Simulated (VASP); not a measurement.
A run of VASP 6.6.1 is set up as follows.

The input POSCAR:

```
NbC
1.0
    0.0000000000      2.2540454612      2.2540454612
    2.2540454612      0.0000000000      2.2540454612
    2.2540454612      2.2540454612      0.0000000000
Nb C
1 1
Direct
    0.0740000000      0.3740000000      0.1700000000
    0.5740000000      0.8740000000      0.6700000000
```

Contents of INCAR.step1:

```
  ALGO = Normal
  EDIFF = 1E-5
  ENCUT = 660
  GGA = PE
  GGA_COMPAT = F
  ISMEAR = 0
  LASPH = T
  LCHARG = F
  LDAU = T
  LDAUJ = 0 0
  LDAUL = 2 -1
  LDAUTYPE = 2
  LDAUU = 2.1 0
  LMAXMIX = 4
  LREAL = F
  LWAVE = T
  NBANDS = 16
  NELM = 200
  PREC = Accurate
  SIGMA = 0.1
```

File INCAR.step2:

```
  ALGO = Normal
  EDIFF = 1E-6
  ENCUT = 660
  GGA_COMPAT = F
  ISIF = 2
  ISMEAR = 0
  ISTART = 1
  LASPH = T
  LCHARG = F
  LDAU = T
  LDAUJ = 0 0
  LDAUL = 2 -1
  LDAUPRINT = 1
  LDAUTYPE = 2
  LDAUU = 2.1 0
  LMAXMIX = 4
  LMIXTAU = T
  LREAL = F
  LWAVE = F
  METAGGA = R2SCAN
  NBANDS = 16
  NELM = 200
  PREC = Accurate
  SIGMA = 0.1
```

The input KPOINTS:

```
k-points
0
Gamma
  4 4 4
```

Potentials or basis: VASP PAW PBE potentials, release 64 (Nb_sv, C).

Command:

```sh
$ cat potpaw_PBE.64/Nb_sv/POTCAR potpaw_PBE.64/C/POTCAR > POTCAR
$ cp INCAR.step1 INCAR
$ mpirun -np 1 vasp_std > vasp.out
$ cp INCAR.step2 INCAR
$ mpirun -np 1 vasp_std > vasp.out
```

Q: Estimate the band gap on the k mesh.

A: Zero (an odd number of electrons rules out a gap without spin polarisation).

Q: What does it give for the pressure?

A: -0.1 GPa.

Eigenvalues of the final occupation matrices:
```csv
site,spin,trace,eigenvalues
site 1 d,1,1.08,0.20 0.20 0.20 0.25 0.25
site 1 d,2,1.08,0.20 0.20 0.20 0.25 0.25
```

Caveat: the k points lie up to 0.60 Å⁻¹ apart, too coarse for converged energies and pressures of a metal; the PAW data sets were made with another functional, which shifts forces and pressure a little; an odd number of electrons without spin polarisation forces a metal; a magnetic or distorted state may lie lower; U without spin polarisation on a metal has little footing; the U is typed as a test and isn't derived for this compound.

The r2SCAN+U single point behind this (2 atoms in its input) took 67 s of wall time on one MPI rank of Intel Xeon 8259CL. The host was shared, so the time is rough.
